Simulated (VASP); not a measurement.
Crystal: VCo.

```xyz
2
Lattice="2.8904 0.0000 0.0000 0.0000 2.8904 0.0000 0.0000 0.0000 2.8904" Properties=species:S:1:pos:R:3 pbc="T T T"
V     0.0000    0.0000    0.0000
Co    1.4452    1.4452    1.4452
```

Base run:

| Property | Result |
| --- | --- |
| Program | VASP 6.6.1 |
| Functional | LDA |
| Potentials or basis | VASP PAW LDA potentials, release 64 (V_sv, Co) |
| Cutoff | 600 eV |
| k mesh | 11 × 11 × 11 |
| Occupations | fermi-dirac, width 0.1 eV |
| Spin | no spin polarisation |

Its results: pressure -17.1 GPa.

Question: The run is repeated on the same cell with these changes: spin from no spin polarisation to collinear spin, ferromagnetic start; further incar settings from ALGO = Normal; EDIFF = 1e-06; NBANDS = 18 to ALGO = Normal; EDIFF = 1e-06; NBANDS = 22. What comes out?

Answer: Pressure -15.4 GPa; net moment 1.45 μB per cell; site moments V +0.50; Co +0.91 μB.

Caveats: the cell stands under tension.

Time and hardware: of two timed runs behind this (LDA single point; inputs of 2 atoms), the shorter took 17 s of wall time and the longer 43 s, on one MPI rank of Intel Xeon (Emerald Rapids). Launch command: `mpirun -np 1 vasp_std > vasp.out`. The hosts were shared, so the times are rough.
